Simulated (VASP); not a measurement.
A run of VASP 6.6.1:

The input INCAR:

```
  PREC = Accurate
  ENCUT = 690
  EDIFF = 1E-6
  ISMEAR = -1
  SIGMA = 0.1
  LREAL = False
  LASPH = True
  NELM = 300
  ALGO = All
  ISIF = 2
  LWAVE = False
  LCHARG = False
  GGA = PE
  NBANDS = 43
  GGA_COMPAT = False
  LMAXMIX = 6
  ISEARCH = 1
  KPAR = 4
```

KPOINTS

```
Automatic mesh
0
Gamma
  8 8 12
```

The input POSCAR:

```
Yb
1.0
    5.9011126308      0.0000000000      0.0000000000
   -2.9505563154      5.1105134489      0.0000000000
    0.0000000000      0.0000000000      3.5144852078
Yb
3
Direct
    1.0000000000      1.0000000000      0.0000000000
    0.3333333333      0.6666666667      0.5000000000
    0.6666666667      0.3333333333      0.5000000000
```

Potentials or basis: VASP PAW PBE potentials, release 64 (Yb).

The run is started by

```console
$ cat potpaw_PBE.64/Yb/POTCAR > POTCAR
$ mpirun -np 4 vasp_std > vasp.out
```

Hardware: 4 MPI ranks on Intel(R) Xeon(R) Platinum 8375C CPU @ 2.90GHz (Ice Lake) (shared host).

Problem. Estimate the wall time of this run.

Solution. Wall time 19 min on 4 MPI ranks on Intel(R) Xeon(R) Platinum 8375C CPU @ 2.90GHz (Ice Lake), on a shared host, peak memory 0.96 GiB a rank. Counts: scf iterations 85, k points 70.
